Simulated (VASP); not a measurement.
# Li (Fd-3m) in VASP: further runs, part 2 of 2

VASP 6.6.1. The steps go on from the part before.

### Step 3. Single point, PBE

This run uses another cell than the first one, of 26.71 Å³/atom.

Input file INCAR:

```
PREC = Accurate
ENCUT = 520
EDIFF = 1E-6
ISMEAR = -1
SIGMA = 0.06122561905347299
LREAL = False
LASPH = True
NELM = 60
ALGO = Normal
ISIF = 2
LWAVE = False
LCHARG = False
GGA = PE
NBANDS = 10
```

Input file KPOINTS:

```
regular mesh
0
Gamma
  32 32 32
```

Input file POSCAR:

```
Li
1.0
    0.0000000000      2.9891469623      2.9891469623
    2.9891469623      0.0000000000      2.9891469623
    2.9891469623      2.9891469623      0.0000000000
Li
2
Direct
    0.0000000000      0.0000000000      0.0000000000
    0.2500000000      0.2500000000      0.2500000000
```

Potentials or basis: VASP PAW PBE potentials, release 64 (Li_sv).

The run is started by

```sh
cat potpaw_PBE.64/Li_sv/POTCAR > POTCAR
mpirun -np 1 vasp_std > vasp.out
```

OUTCAR:

```text
PREC = Accurate
   ENCUT = 520
   EDIFF = 1E-6
   ISMEAR = -1
   LREAL = False
   LASPH = True
   NELM = 60
   ISIF = 2
   GGA = PE

 ion  position               nearest neighbor table
   1  0.000  0.000  0.000-   2 2.59   2 2.59   2 2.59   2 2.59
   2  0.250  0.250  0.250-   1 2.59   1 2.59   1 2.59   1 2.59

  LATTYP: Found a face centered cubic cell.
 ALAT       =     5.9782939246

  Lattice vectors:

 A1 = (   0.0000000000,   2.9891469623,   2.9891469623)
 A2 = (   2.9891469623,   0.0000000000,   2.9891469623)
 A3 = (   2.9891469623,   2.9891469623,   0.0000000000)

Analysis of symmetry for initial positions (statically):
=====================================================================
 Subroutine PRICEL returns:
 Original cell was already a primitive cell.

 Routine SETGRP: Setting up the symmetry group for a
 face centered cubic supercell.

 Subroutine GETGRP returns: Found 48 space group operations
 (whereof 24 operations were pure point group operations)
 out of a pool of 48 trial point group operations.

The static configuration has the point symmetry T_d .
 The point group associated with its full space group is O_h .

Analysis of symmetry for dynamics (positions and initial velocities):
=====================================================================
 Subroutine PRICEL returns:
 Original cell was already a primitive cell.

 Routine SETGRP: Setting up the symmetry group for a
 face centered cubic supercell.

 Subroutine GETGRP returns: Found 48 space group operations
 (whereof 24 operations were pure point group operations)
 out of a pool of 48 trial point group operations.

The dynamic configuration has the point symmetry T_d .
 The point group associated with its full space group is O_h .

 Subroutine INISYM returns: Found 48 space group operations
 (whereof 24 operations are pure point group operations),
 and found     1 'primitive' translations

----------------------------------------------------------------------------------------

                                     Primitive cell

  volume of cell :      53.4161

  direct lattice vectors                    reciprocal lattice vectors
     0.000000000  2.989146962  2.989146962    -0.167271802  0.167271802  0.167271802
     2.989146962  0.000000000  2.989146962     0.167271802 -0.167271802  0.167271802
     2.989146962  2.989146962  0.000000000     0.167271802  0.167271802 -0.167271802

  length of vectors
     4.227292174  4.227292174  4.227292174     0.289723260  0.289723260  0.289723260

  position of ions in fractional coordinates (direct lattice)
     0.000000000  0.000000000  0.000000000
     0.250000000  0.250000000  0.250000000

  ion indices of the primitive-cell ions
   primitive index   ion index
                 1           1
                 2           2

----------------------------------------------------------------------------------------

 KPOINTS: regular mesh

Automatic generation of k-mesh.
 Grid dimensions read from file:
 generate k-points for:   32   32   32

 Generating k-lattice:

  Cartesian coordinates                     Fractional coordinates (reciprocal lattice)
    -0.005227244  0.005227244  0.005227244     0.031250000  0.000000000  0.000000000
     0.005227244 -0.005227244  0.005227244     0.000000000  0.031250000  0.000000000
     0.005227244  0.005227244 -0.005227244     0.000000000  0.000000000  0.031250000

  Length of vectors
     0.009053852  0.009053852  0.009053852

  Shift w.r.t. Gamma in fractional coordinates (k-lattice)
     0.000000000  0.000000000  0.000000000

 Subroutine IBZKPT returns following result:
 ===========================================

 Found    897 irreducible k-points:

 Following reciprocal coordinates:
            Coordinates               Weight
  0.000000  0.000000  0.000000      1.000000
  0.031250  0.000000  0.000000      8.000000
  0.062500  0.000000  0.000000      8.000000
  0.093750  0.000000  0.000000      8.000000
  0.125000  0.000000  0.000000      8.000000
  0.156250  0.000000  0.000000      8.000000
[... 16 lines left out ...]
  0.187500  0.031250  0.000000     24.000000
  0.218750  0.031250  0.000000     24.000000
 [... further k-points ...]
   k-points           NKPTS =    897   k-points in BZ     NKDIM =    897   number of bands    NBANDS=     10
   number of dos      NEDOS =    301   number of ions     NIONS =      2
   total plane-waves  NPLWV =  32768
   dimension x,y,z NGX =    32 NGY =   32 NGZ =   32
   dimension x,y,z NGXF=    64 NGYF=   64 NGZF=   64
   ions per type =               2
   NGX,Y,Z   is equivalent  to a cutoff of  12.58, 12.58, 12.58 a.u.
   NGXF,Y,Z  is equivalent  to a cutoff of  25.17, 25.17, 25.17 a.u.
 SYSTEM =  unknown system
   PREC   = accura    normal or accurate (medium, high low for compatibility)
   ISTART =      0    job   : 0-new  1-cont  2-samecut
   ICHARG =      2    charge: 1-file 2-atom 10-const
   ISPIN  =      1    spin polarized calculation?
   LNONCOLLINEAR =      F non collinear calculations
   LSORBIT =      F    spin-orbit coupling
   LASPH  =      T    aspherical Exc in radial PAW
   ENCUT  =  520.0 eV  38.22 Ry    6.18 a.u.   7.86  7.86  7.86*2*pi/ulx,y,z
   NELM   =     60;   NELMIN=  2; NELMDL= -5     # of ELM steps
   EDIFF  = 0.1E-05   stopping-criterion for ELM
   LREAL  =      F    real-space projection
   EDIFFG = 0.1E-04   stopping-criterion for IOM
   NSW    =      0    number of steps for IOM
   IBRION =     -1    ionic relax: 0-MD 1-quasi-New 2-CG
   NFREE  =      0    steps in history (QN), initial steepest desc. (CG)
   ISIF   =      2    stress and relaxation
   ISYM   =      2    0-nonsym 1-usesym 2-fastsym
   POTIM  = 0.5000    time-step for ionic-motion
   TEBEG  =    0.0;   TEEND  =   0.0 temperature during run
   PSTRESS=    0.0 pullay stress
   NELECT =       6.0000    total number of electrons
   NUPDOWN=      -1.0000    fix difference up-down
   EMIN   =  10.00;   EMAX   =-10.00  energy-range for DOS
   EFERMI =   0.00;   METHOD = LEGACY
   ISMEAR =    -1;   SIGMA  =   0.06  broadening in eV -4-tet -1-fermi 0-gaus
   EFERMI_NEDOS =   21; number of points for ismear=-14 and -15
   IALGO  =     38    algorithm
   IMIX   =      4    mixing-type and parameters
     AMIX     =   0.40;   BMIX     =  1.00
     AMIX_MAG =   1.60;   BMIX_MAG =  1.00
  volume/ion in A,a.u.               =      26.71       180.23
  Fermi-wavevector in a.u.,A,eV,Ry     =   0.789892  1.492680  8.489085  0.623930
  Thomas-Fermi vector in A             =   1.895125
   LORBIT       =      0    0 simple, 1 ext, 2 COOP (PROOUT), +10 PAW based schemes
   GGA     = PE    functional components
   LHFCALC =     F    Hartree Fock is set to
   AEXX    =    0.0000 exact exchange contribution
   IVDW    =     0    specifies the selected vdW correction
   LEPSILON=     F    determine dielectric tensor
   LRPA    =     F    only Hartree local field effects (RPA)
 non-spin polarized calculation
  energy-cutoff  :      520.00
  volume of cell :       53.42
 maximum number of plane-waves:      1459
   NGX = 15   NGY = 15   NGZ = 15

 number of electron       6.0000018 magnetization

 Free energy of the ion-electron system (eV)
  ---------------------------------------------------
  ext. energy  EPLUGINS =         0.00000000
  ---------------------------------------------------
  free energy    TOTEN  =        -2.78426227 eV

  energy without entropy =       -2.77333191  energy(sigma->0) =       -2.77879709

 E-fermi :   0.0583     XC(G=0):  -6.3822

 val. band max:        0.0481517540   @ k =  -0.2812   0.4063   0.1875
 cond. band min:       0.0622939224   @ k =  -0.4375   0.2188   0.0000
 fundamental gap:      0.0141421684
 Fermi energy:         0.0582505449

 k-point     1 :       0.0000    0.0000    0.0000
  band No.  band energies     occupation
      1     -47.7132      2.00000
      2     -47.6464      2.00000
      3      -3.2085      2.00000
      4       5.4869      0.00000
      5       5.4869      0.00000
      6       5.4869      0.00000
      7       6.5906      0.00000
      8       6.5906      0.00000
      9       6.5906      0.00000
     10      11.1570      0.00000
[... 287 lines left out ...]
 k-point    24 :       0.2188    0.0313    0.0000
  band No.  band energies     occupation
      1     -47.7080      2.00000
      2     -47.6514      2.00000
      3      -2.7711      2.00000
      4       2.9342      0.00000
      5       4.4867      0.00000
      6       4.8482      0.00000
      7       7.2579      0.00000
      8       7.7073      0.00000
      9       8.3970      0.00000
     10       9.3279      0.00000

 [... further k-points ...]

------------------------ aborting loop because EDIFF is reached ----------------------------------------

  FORCE on cell =-STRESS in cart. coord.  units (eV):
  Direction    XX          YY          ZZ          XY          YZ          ZX
  --------------------------------------------------------------------------------------
  -------------------------------------------------------------------------------------
  Total       -0.0929255     -0.0929255     -0.0929255     -0.0000000      0.0000000      0.0000000
  in kB       -2.7872350     -2.7872350     -2.7872350     -0.0000000      0.0000000      0.0000000
  external PRESSURE =      -2.7872350 kB  Pullay stress =       0.0000000 kB

 VOLUME and BASIS-vectors are now :
 -----------------------------------------------------------------------------
  energy-cutoff  :      520.00
  volume of cell :       53.42
      direct lattice vectors                 reciprocal lattice vectors
     0.000000000  2.989146962  2.989146962    -0.167271802  0.167271802  0.167271802
     2.989146962  0.000000000  2.989146962     0.167271802 -0.167271802  0.167271802
     2.989146962  2.989146962  0.000000000     0.167271802  0.167271802 -0.167271802

 POSITION                                       TOTAL-FORCE (eV/Angst)
 -----------------------------------------------------------------------------------
      0.00000      0.00000      0.00000         0.000000      0.000000     -0.000000
      1.49457      1.49457      1.49457        -0.000000     -0.000000      0.000000
 -----------------------------------------------------------------------------------
    total drift:                                0.000000      0.000000      0.000000

  FREE ENERGIE OF THE ION-ELECTRON SYSTEM (eV)
  ---------------------------------------------------
  free  energy   TOTEN  =        -2.7842622728 eV

  energy  without entropy=       -2.7733319149  energy(sigma->0) =       -2.77879709
```

OSZICAR:

```text
N       E                     dE             d eps       ncg     rms          rms(c)
DAV:   1     0.119689398486E+02    0.11969E+02   -0.23693E+03 17940   0.532E+02
DAV:   2    -0.727226904633E+00   -0.12696E+02   -0.12565E+02 22930   0.997E+01
DAV:   3    -0.272849276405E+01   -0.20013E+01   -0.19826E+01 29694   0.241E+01
DAV:   4    -0.278967048935E+01   -0.61178E-01   -0.61004E-01 24012   0.519E+00
DAV:   5    -0.279057823427E+01   -0.90774E-03   -0.90764E-03 25094   0.663E-01    0.338E-01
DAV:   6    -0.278661863787E+01    0.39596E-02   -0.12859E-03 32038   0.145E-01    0.187E-01
DAV:   7    -0.278428243896E+01    0.23362E-02   -0.31636E-03 35030   0.193E-01    0.661E-02
DAV:   8    -0.278427108853E+01    0.11350E-04   -0.62094E-05 20918   0.675E-02    0.407E-03
DAV:   9    -0.278426582404E+01    0.52645E-05   -0.70152E-06 28868   0.213E-02    0.158E-03
DAV:  10    -0.278426214535E+01    0.36787E-05   -0.20860E-07 13290   0.438E-03    0.166E-03
DAV:  11    -0.278426227282E+01   -0.12748E-06   -0.73023E-08 11832   0.216E-03
   1 F= -.27842623E+01 E0= -.27787971E+01  d E =-.109304E-01
```

Run time: 4.3 min. Hardware: 1 thread of Intel Xeon 6975P-C (Granite Rapids), shared host; peak memory 0.44 GiB.

Results:

```
Free energy            : -2.7843 eV
Band gap on the k mesh : zero (bands 3 and 4 overlap by 0.98 eV)
```

Caveat: the cutoff is under 1.25 times the usual one of these potentials, so pressure, stress and relaxed cells hold a basis-set (Pulay) error.
